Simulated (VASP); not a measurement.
Set up this calculation in VASP 6.6.1, as the native input.

```yaml
Task: single point
Functional: PBE
Potentials_or_basis: VASP PAW PBE potentials, release 64 (Re)
Cutoff: 520 eV
k_mesh: 18 × 18 × 6
Occupations: gaussian, width 0.1 eV
Spin: no spin polarisation
Dipole_correction: no
Further_INCAR_settings: ALGO = Fast; EDIFF = 1e-07; NBANDS = 22
```

The structure of Re lies in POSCAR:

```
Re
1.0
    2.7767253403      0.0000000000      0.0000000000
   -1.3883626701      2.4047146840      0.0000000000
    0.0000000000      0.0000000000      8.9505499593
Re
4
Direct
    0.0000000000      0.0000000000      0.0000000000
    0.3333333333      0.6666666667      0.2500000000
    0.0000000000      0.0000000000      0.5000000000
    0.6666666667      0.3333333333      0.7500000000
```

One way to write it, as run:

INCAR

```
PREC = Accurate ; ENCUT = 520
EDIFF = 1E-7 ; ISMEAR = 0
SIGMA = 0.1 ; LREAL = F
LASPH = T ; NELM = 60
ALGO = Fast ; ISIF = 2
LWAVE = F ; LCHARG = F
GGA = PE ; NBANDS = 22
```

KPOINTS

```
regular mesh
0
Gamma
  18 18 6
```

Potentials or basis: VASP PAW PBE potentials, release 64 (Re).

The run is started by

```console
$ cat potpaw_PBE.64/Re/POTCAR > POTCAR
$ mpirun -np 1 vasp_std > vasp.out
```

It gave:

```json
{
 "Pressure": "-0.5 GPa",
 "Band gap on the k mesh": "zero (bands 14 and 15 overlap by 2.49 eV)"
}
```

Caveat: spin-orbit coupling is left out, which moves the levels of the heavy elements.

Run time: 2.5 min on 1 thread of Intel(R) Xeon(R) 6975P-C (Granite Rapids), with other jobs on the host, peak memory 0.3 GiB.
